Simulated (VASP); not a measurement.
# Ir4F in VASP: notebook

The runs below take Ir4F through relaxation of the atoms, single point, with PBE.

Everything below comes from runs of VASP 6.6.1. Logs are shortened: lines on timing, memory, paths and dates and some standing lists are left out, and cuts for length are marked.

### Step 1. The cell of the first run

The cell holds a slab with vacuum, 5 atoms: a = 2.737 Å, b = 3.870 Å, c = 19.460 Å, α = 90.00°, β = 90.00°, γ = 90.00°.

### Step 2. Relaxation of the atoms, PBE

The input, INCAR:

```
SYSTEM = Ir4F
PREC     = Accurate       ! precision mode
ENCUT    = 520            ! plane-wave cutoff, eV
EDIFF    = 1E-6           ! SCF threshold, eV
ISMEAR   = 0              ! smearing method
SIGMA    = 0.1            ! smearing width, eV
LREAL    = .FALSE.        ! projectors in reciprocal space
LASPH    = .TRUE.         ! aspherical terms in the spheres
NELM     = 100            ! most SCF steps
ALGO     = Normal         ! electronic algorithm
ISIF     = 2              ! what is computed and relaxed
LWAVE    = .FALSE.        ! write WAVECAR
LCHARG   = .FALSE.        ! write CHGCAR
LDIPOL   = .TRUE.       
IDIPOL   = 3            
DIPOL    = 0.5 0.5 0.348
GGA      = PE             ! functional
IBRION   = 2              ! ionic algorithm
NSW      = 36             ! ionic steps
EDIFFG   = -0.025         ! ionic threshold
```

The input, KPOINTS:

```
Automatic mesh
0
G
  10 7 1
  0 0 0
```

The input, POSCAR:

```
Ir4F
1.0
    2.7367600872      0.0000000000      0.0000000000
    0.0000000000      3.8703632323      0.0000000000
    0.0000000000      0.0000000000     19.4599433740
Ir F
4 1
Selective dynamics
Direct
    0.5000000000      0.5000000000      0.2055504440  F F F
    0.0000000000      0.0000000000      0.2758682253  F F F
    0.5000000000      0.5000000000      0.3454282602  F F F
    0.0000000000      0.0000000000      0.4090424736  F F F
    0.0000000000      0.1250000000      0.5029738831  F F T
```

Potentials or basis: VASP PAW PBE potentials, release 64 (Ir, F).

On the command line:

```bash
$ cat potpaw_PBE.64/Ir/POTCAR potpaw_PBE.64/F/POTCAR > POTCAR
$ mpirun -np 1 vasp_std > vasp.out
```

OUTCAR:

```text
SYSTEM = Ir4F
   PREC = Accurate
   ENCUT = 520
   EDIFF = 1E-6
   ISMEAR = 0
   LREAL = .FALSE.
   LASPH = .TRUE.
   NELM = 100
   ISIF = 2
   GGA = PE
   IBRION = 2
   NSW = 36
   EDIFFG = -0.025

 ion  position               nearest neighbor table
   1  0.500  0.500  0.206-   3 2.72   2 2.74   2 2.74   2 2.74   2 2.74
   2  0.000  0.000  0.276-   4 2.59   3 2.73   3 2.73   3 2.73   3 2.73   1 2.74   1 2.74   1 2.74
                             1 2.74
   3  0.500  0.500  0.345-   4 2.67   4 2.67   4 2.67   4 2.67   1 2.72   2 2.73   2 2.73   2 2.73
                             2 2.73
   4  0.000  0.000  0.409-   5 1.89   2 2.59   3 2.67   3 2.67   3 2.67   3 2.67
   5  0.000  0.125  0.503-   4 1.89

  LATTYP: Found a simple orthorhombic cell.
 ALAT       =     2.7367600872
 B/A-ratio  =     1.4142135624
 C/A-ratio  =     7.1105770159

  Lattice vectors:

 A1 = (   2.7367600872,   0.0000000000,   0.0000000000)
 A2 = (   0.0000000000,   3.8703632323,   0.0000000000)
 A3 = (   0.0000000000,   0.0000000000,  19.4599433740)

Analysis of symmetry for initial positions (statically):
=====================================================================
 Subroutine PRICEL returns:
 Original cell was already a primitive cell.

 Routine SETGRP: Setting up the symmetry group for a
 simple orthorhombic supercell.

 Subroutine GETGRP returns: Found  2 space group operations
 (whereof  2 operations were pure point group operations)
 out of a pool of  8 trial point group operations.

The static configuration has the point symmetry C_1h.

Analysis of symmetry for dynamics (positions and initial velocities):
=====================================================================
 Subroutine PRICEL returns:
 Original cell was already a primitive cell.

 Routine SETGRP: Setting up the symmetry group for a
 simple orthorhombic supercell.

 Subroutine GETGRP returns: Found  2 space group operations
 (whereof  2 operations were pure point group operations)
 out of a pool of  8 trial point group operations.

The dynamic configuration has the point symmetry C_1h.

Analysis of constrained symmetry for selective dynamics:
=====================================================================
 Subroutine PRICEL returns:
 Original cell was already a primitive cell.

 Routine SETGRP: Setting up the symmetry group for a
 simple orthorhombic supercell.

 Subroutine GETGRP returns: Found  2 space group operations
 (whereof  2 operations were pure point group operations)
 out of a pool of  8 trial point group operations.

The constrained configuration has the point symmetry C_1h.

 Subroutine INISYM returns: Found  2 space group operations
 (whereof  2 operations are pure point group operations),
 and found     1 'primitive' translations

----------------------------------------------------------------------------------------

                                     Primitive cell

  volume of cell :     206.1247

  direct lattice vectors                    reciprocal lattice vectors
     2.736760087  0.000000000  0.000000000     0.365395566  0.000000000  0.000000000
     0.000000000  3.870363232  0.000000000     0.000000000  0.258373682  0.000000000
     0.000000000  0.000000000 19.459943374     0.000000000  0.000000000  0.051387611

  length of vectors
     2.736760087  3.870363232 19.459943374     0.365395566  0.258373682  0.051387611

  position of ions in fractional coordinates (direct lattice)
     0.500000000  0.500000000  0.205550444
     0.000000000  0.000000000  0.275868225
     0.500000000  0.500000000  0.345428260
     0.000000000  0.000000000  0.409042474
     0.000000000  0.125000000  0.502973883

  ion indices of the primitive-cell ions
   primitive index   ion index
                 1           1
                 2           2
                 3           3
                 4           4
                 5           5

----------------------------------------------------------------------------------------

 KPOINTS: Automatic mesh

Automatic generation of k-mesh.
 Grid dimensions read from file:
 generate k-points for:   10    7    1

 Generating k-lattice:

  Cartesian coordinates                     Fractional coordinates (reciprocal lattice)
     0.036539557  0.000000000  0.000000000     0.100000000  0.000000000  0.000000000
     0.000000000  0.036910526  0.000000000     0.000000000  0.142857143  0.000000000
     0.000000000  0.000000000  0.051387611     0.000000000  0.000000000  1.000000000

  Length of vectors
     0.036539557  0.036910526  0.051387611

  Shift w.r.t. Gamma in fractional coordinates (k-lattice)
     0.000000000  0.000000000  0.000000000

 Subroutine IBZKPT returns following result:
 ===========================================

 Found     24 irreducible k-points:

 Following reciprocal coordinates:
            Coordinates               Weight
  0.000000  0.000000  0.000000      1.000000
  0.100000  0.000000  0.000000      2.000000
  0.200000  0.000000  0.000000      2.000000
  0.300000  0.000000  0.000000      2.000000
  0.400000  0.000000  0.000000      2.000000
  0.500000  0.000000  0.000000      1.000000
[... 16 lines left out ...]
  0.400000  0.428571  0.000000      4.000000
  0.500000  0.428571  0.000000      2.000000
   k-points           NKPTS =     24   k-points in BZ     NKDIM =     24   number of bands    NBANDS=     25
   number of dos      NEDOS =    301   number of ions     NIONS =      5
   total plane-waves  NPLWV =  90000
   dimension x,y,z NGX =    20 NGY =   30 NGZ =  150
   dimension x,y,z NGXF=    40 NGYF=   60 NGZF=  300
   ions per type =               4   1
   NGX,Y,Z   is equivalent  to a cutoff of  12.15, 12.89, 12.81 a.u.
   NGXF,Y,Z  is equivalent  to a cutoff of  24.30, 25.77, 25.63 a.u.
 SYSTEM =  Ir4F
   PREC   = accura    normal or accurate (medium, high low for compatibility)
   ISTART =      0    job   : 0-new  1-cont  2-samecut
   ICHARG =      2    charge: 1-file 2-atom 10-const
   ISPIN  =      1    spin polarized calculation?
   LNONCOLLINEAR =      F non collinear calculations
   LSORBIT =      F    spin-orbit coupling
   LASPH  =      T    aspherical Exc in radial PAW
   ENCUT  =  520.0 eV  38.22 Ry    6.18 a.u.   5.09  7.20 36.18*2*pi/ulx,y,z
   NELM   =    100;   NELMIN=  2; NELMDL= -5     # of ELM steps
   EDIFF  = 0.1E-05   stopping-criterion for ELM
   LREAL  =      F    real-space projection
   EDIFFG = -.3E-01   stopping-criterion for IOM
   NSW    =     36    number of steps for IOM
   IBRION =      2    ionic relax: 0-MD 1-quasi-New 2-CG
   NFREE  =      1    steps in history (QN), initial steepest desc. (CG)
   ISIF   =      2    stress and relaxation
   ISYM   =      2    0-nonsym 1-usesym 2-fastsym
   POTIM  = 0.5000    time-step for ionic-motion
   TEBEG  =    0.0;   TEEND  =   0.0 temperature during run
   PSTRESS=    0.0 pullay stress
   NELECT =      43.0000    total number of electrons
   NUPDOWN=      -1.0000    fix difference up-down
   EMIN   =  10.00;   EMAX   =-10.00  energy-range for DOS
   EFERMI =   0.00;   METHOD = LEGACY
   ISMEAR =     0;   SIGMA  =   0.10  broadening in eV -4-tet -1-fermi 0-gaus
   EFERMI_NEDOS =   21; number of points for ismear=-14 and -15
   IALGO  =     38    algorithm
   IMIX   =      4    mixing-type and parameters
     AMIX     =   0.40;   BMIX     =  1.00
     AMIX_MAG =   1.60;   BMIX_MAG =  1.00
  volume/ion in A,a.u.               =      41.22       278.20
  Fermi-wavevector in a.u.,A,eV,Ry     =   0.970929  1.834790 12.826265  0.942704
  Thomas-Fermi vector in A             =   2.101105
   LORBIT       =      0    0 simple, 1 ext, 2 COOP (PROOUT), +10 PAW based schemes
   GGA     = PE    functional components
   LHFCALC =     F    Hartree Fock is set to
   AEXX    =    0.0000 exact exchange contribution
   IVDW    =     0    specifies the selected vdW correction
   LEPSILON=     F    determine dielectric tensor
   LRPA    =     F    only Hartree local field effects (RPA)
 conjugate gradient relaxation of ions
 non-spin polarized calculation
 Gauss-broadening in eV      SIGMA  =   0.10
  energy-cutoff  :      520.00
  volume of cell :      206.12
 maximum number of plane-waves:      5602
   NGX = 11   NGY = 15   NGZ = 73

--------------------------------------- Ionic step        1  -------------------------------------------

 number of electron      42.9999996 magnetization

 Free energy of the ion-electron system (eV)
  ---------------------------------------------------
  ext. energy  EPLUGINS =         0.00000000
  ---------------------------------------------------
  free energy    TOTEN  =       -35.93240118 eV

  energy without entropy =      -35.89831945  energy(sigma->0) =      -35.91536032

------------------------ aborting loop because EDIFF is reached ----------------------------------------

  FORCE on cell =-STRESS in cart. coord.  units (eV):
  Direction    XX          YY          ZZ          XY          YZ          ZX
  --------------------------------------------------------------------------------------
  -------------------------------------------------------------------------------------
  Total       -5.4937853     -4.2002603      0.6792881      0.0000000     -0.1477646      0.0000000
  in kB      -42.7023953    -32.6480137      5.2800081      0.0000000     -1.1485524      0.0000000
  external PRESSURE =     -23.3568003 kB  Pullay stress =       0.0000000 kB
[... 63 lines left out ...]
  energy  without entropy=      -35.8997005198  energy(sigma->0) =      -35.91679350

--------------------------------------- Ionic step        3  -------------------------------------------

 number of electron      42.9999998 magnetization

 dipolmoment           0.000000      0.000000      0.170194 electrons x Angstroem

 Free energy of the ion-electron system (eV)
  ---------------------------------------------------
  ext. energy  EPLUGINS =         0.00000000
  ---------------------------------------------------
  free energy    TOTEN  =       -35.93395396 eV

  energy without entropy =      -35.89978277  energy(sigma->0) =      -35.91686837

 E-fermi :  -1.5983     XC(G=0):  -5.3470

 val. band max:       -1.6065372246   @ k =   0.2000   0.1429   0.0000
 cond. band min:      -1.5771964981   @ k =   0.4000   0.1429   0.0000
 fundamental gap:      0.0293407264
 Fermi energy:        -1.5982916348

 k-point     1 :       0.0000    0.0000    0.0000
  band No.  band energies     occupation
      1     -24.2962      2.00000
      2     -11.1826      2.00000
      3      -8.5792      2.00000
      4      -8.4377      2.00000
      5      -7.7614      2.00000
      6      -7.0366      2.00000
[... 661 lines left out ...]
     24       0.1938      0.00000
     25       0.6620      0.00000

------------------------ aborting loop because EDIFF is reached ----------------------------------------

 vacuum level on the upper side and lower side of the slab       (xc-potential included)         1.407        -1.423

  FORCE on cell =-STRESS in cart. coord.  units (eV):
  Direction    XX          YY          ZZ          XY          YZ          ZX
  --------------------------------------------------------------------------------------
  -------------------------------------------------------------------------------------
  Total       -5.5222396     -4.2488642      0.1337882      0.0000000     -0.2694007      0.0000000
  in kB      -42.9235667    -33.0258046      1.0399161      0.0000000     -2.0940122      0.0000000
  external PRESSURE =     -24.9698184 kB  Pullay stress =       0.0000000 kB

 VOLUME and BASIS-vectors are now :
 -----------------------------------------------------------------------------
  energy-cutoff  :      520.00
  volume of cell :      206.12
      direct lattice vectors                 reciprocal lattice vectors
     2.736760087  0.000000000  0.000000000     0.365395566  0.000000000  0.000000000
     0.000000000  3.870363232  0.000000000     0.000000000  0.258373682  0.000000000
     0.000000000  0.000000000 19.459943374     0.000000000  0.000000000  0.051387611
[... 11 lines left out ...]
  FREE ENERGIE OF THE ION-ELECTRON SYSTEM (eV)
  ---------------------------------------------------
  free  energy   TOTEN  =       -35.9339539637 eV

  energy  without entropy=      -35.8997827678  energy(sigma->0) =      -35.91686837

 reached required accuracy - stopping structural energy minimisation

 vacuum level on the upper side and lower side of the slab         6.332         3.425
```

Run time: 8.4 min. Hardware: 1 thread of Intel Xeon 8481C, shared host; peak memory 0.36 GiB.

Results:

* Free energy: -35.9340 eV
* Energy gained by relaxing: 0.3 meV/atom
* Ionic steps: 3
* Band gap on the k mesh: zero (an odd number of electrons rules out a gap without spin polarisation)

The path:
| step | energy change (eV) | largest force on free atoms (eV/Å) | pressure (GPa) |
| --- | --- | --- | --- |
| 1 | 0.0000 | 0.2804 | -2.34 |
| 2 | -0.0015 | 0.0553 | -2.52 |
| 3 | -0.0016 | 0.0022 | -2.50 |

Final structure:
```xyz
5
Lattice="2.7368 0.0000 0.0000 0.0000 3.8704 0.0000 0.0000 0.0000 19.4599" Properties=species:S:1:pos:R:3 pbc="T T T"
Ir    1.3684    1.9352    4.0000
Ir    0.0000    0.0000    5.3684
Ir    1.3684    1.9352    6.7220
Ir    0.0000    0.0000    7.9599
F     0.0000    0.4838    9.7990
```

Levels at points of the mesh, in eV from the Fermi level:
| k point | band 18 | band 19 | band 20 | band 21 | band 22 | band 23 | band 24 | band 25 |
| --- | --- | --- | --- | --- | --- | --- | --- | --- |
| (0.00, 0.00, 0.00) | -1.64 | -1.53 | -0.99 | -0.37 | -0.10 | 0.16 | 0.26 | 0.58 |
| (0.50, 0.00, 0.00) | -0.19 | -0.06 | 0.45 | 0.50 | 0.90 | 1.10 | 1.30 | 2.94 |

Caveat: spin-orbit coupling is left out, which moves the levels of the heavy elements.

### Step 3. Single point, PBE

The input, INCAR:

```
SYSTEM = Ir4F
PREC = Accurate
ENCUT = 520
EDIFF = 1E-6
ISMEAR = 0
SIGMA = 0.1
LREAL = .False.
LASPH = .True.
NELM = 120
ALGO = Normal
ISIF = 2
LWAVE = .False.
LCHARG = .False.
LDIPOL = .True.
IDIPOL = 3
DIPOL = 0.5 0.5 0.348
GGA = PE
NBANDS = 30
GGA_COMPAT = .False.
NELMDL = -8
```

The input, KPOINTS:

```
regular mesh
0
Gamma
  10 7 1
  0 0 0
```

The input, POSCAR:

```
Ir4F
1.0
    2.7367600872      0.0000000000      0.0000000000
    0.0000000000      3.8703632323      0.0000000000
    0.0000000000      0.0000000000     19.4599433740
Ir F
4 1
Direct
    0.5000000000      0.5000000000      0.2055504440
    0.0000000000      0.0000000000      0.2758682253
    0.5000000000      0.5000000000      0.3454282602
    0.0000000000      0.0000000000      0.4090424736
    0.1666666667      0.0000000000      0.5042023085
```

Potentials or basis: VASP PAW PBE potentials, release 64 (Ir, F).

On the command line:

```bash
$ cat potpaw_PBE.64/Ir/POTCAR potpaw_PBE.64/F/POTCAR > POTCAR
$ mpirun -np 1 vasp_std > vasp.out
```

Run time: 4.1 min. Hardware: 1 thread of Intel Xeon (Emerald Rapids), shared host; peak memory 0.36 GiB.

The run converged. Its results:

* Free energy: -35.7933 eV
* Largest force: 1.518 eV/Å
* Band gap on the k mesh: zero (an odd number of electrons rules out a gap without spin polarisation)

Forces on the atoms (eV/Å):
```
Ir  -0.051  0.000  0.893
Ir  -0.104  0.000 -1.515
Ir   0.106  0.000 -0.092
Ir   0.618  0.000  0.460
F   -0.569  0.000  0.254
```

Levels at points of the mesh, in eV from the Fermi level:
```csv
k point,band 18,band 19,band 20,band 21,band 22,band 23,band 24,band 25,band 26,band 27
"(0.00, 0.00, 0.00)",-1.64,-1.59,-0.98,-0.48,0.01,0.12,0.26,0.53,1.32,3.19
"(0.50, 0.00, 0.00)",-0.17,-0.07,0.39,0.52,0.96,1.10,1.23,2.92,3.00,3.14
```

Caveat: spin-orbit coupling is left out, which moves the levels of the heavy elements.

The gap in the log of VASP goes by the Fermi energy; the results here count the filled bands.